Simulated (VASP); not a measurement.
## P: single point with PBEsol

Crystal: P.

```xyz
4
Lattice="9.3840 0.0000 0.0000 0.0000 9.3840 0.0000 0.0000 0.0000 7.4000" Properties=species:S:1:pos:R:3 pbc="T T T"
P     4.6920    4.6920    0.0000
P     0.0000    0.0000    0.0000
P     0.0000    4.6920    4.6250
P     4.6920    0.0000    2.7750
```

This cell differs from its parent crystal: strain +0.0200 x Voigt [1, 1, 0, 0, 0, 0].

```yaml
Program: VASP 6.6.1
Task: single point
Functional: PBEsol
Potentials_or_basis: VASP PAW PBE potentials, release 64 (P)
Cutoff: 520 eV
k_mesh: 4 × 4 × 4
Occupations: gaussian, width 0.05 eV
Spin: collinear spin
Starting_moments: "[3.2, 3.2, 3.2, 3.2] μB"
```

```json
{
 "Pressure": "0.0 GPa",
 "Band gap on the k mesh": "2.19 eV",
 "Net moment": "12.00 μB per cell",
 "Site moments": "P +1.20 μB",
 "Valence electrons inside the program's atomic spheres": "P 2.33"
}
```

Levels at points of the mesh, in eV from the valence-band top:
Spin up:
| k point | band 13 | band 14 | band 15 | band 16 | band 17 | band 18 | band 19 | band 20 |
| --- | --- | --- | --- | --- | --- | --- | --- | --- |
| (0.00, 0.00, 0.00) | 0.00 | 0.00 | 0.00 | 0.00 | 4.74 | 6.21 | 6.22 | 6.77 |
| (0.50, 0.00, 0.00) | -0.04 | -0.04 | 0.00 | 0.00 | 5.30 | 5.30 | 6.69 | 6.69 |
| (0.50, 0.50, 0.00) | -0.04 | -0.04 | -0.02 | -0.02 | 5.80 | 5.80 | 5.81 | 5.81 |
| (0.00, 0.00, 0.50) | -0.03 | -0.03 | -0.01 | -0.01 | 5.61 | 5.64 | 6.93 | 6.94 |
| (0.50, 0.00, 0.50) | -0.03 | -0.03 | -0.02 | -0.02 | 5.98 | 5.98 | 6.14 | 6.14 |
| (0.50, 0.50, 0.50) | -0.01 | -0.01 | 0.00 | 0.00 | 6.12 | 6.12 | 6.18 | 6.18 |
Spin down:
```csv
k point,band 1,band 2,band 3,band 4,band 5,band 6,band 7,band 8
"(0.00, 0.00, 0.00)",-5.92,-5.89,-5.89,-5.87,2.19,2.19,2.34,2.34
"(0.50, 0.00, 0.00)",-5.90,-5.90,-5.88,-5.88,2.26,2.26,2.34,2.34
"(0.50, 0.50, 0.00)",-5.89,-5.89,-5.89,-5.89,2.29,2.29,2.35,2.35
"(0.00, 0.00, 0.50)",-5.91,-5.89,-5.89,-5.87,2.28,2.28,2.34,2.34
"(0.50, 0.00, 0.50)",-5.90,-5.90,-5.88,-5.88,2.26,2.26,2.30,2.30
"(0.50, 0.50, 0.50)",-5.89,-5.89,-5.89,-5.89,2.21,2.21,2.22,2.22
```

Wall time 5.6 min on 1 thread of Intel(R) Xeon(R) Platinum 8488C (Sapphire Rapids), on a shared host, peak memory 0.96 GiB.

Caveat: the cell differs from its parent crystal (strain +0.0200 x Voigt [1, 1, 0, 0, 0, 0]); the nearest neighbours stand farther apart than a usual bond; the PAW data sets were made with another functional, which shifts forces and pressure a little; this functional lacks dispersion, which binds layers or chains, so the pressure and a relaxed spacing across them are unreliable. A k mesh can miss the band edges.
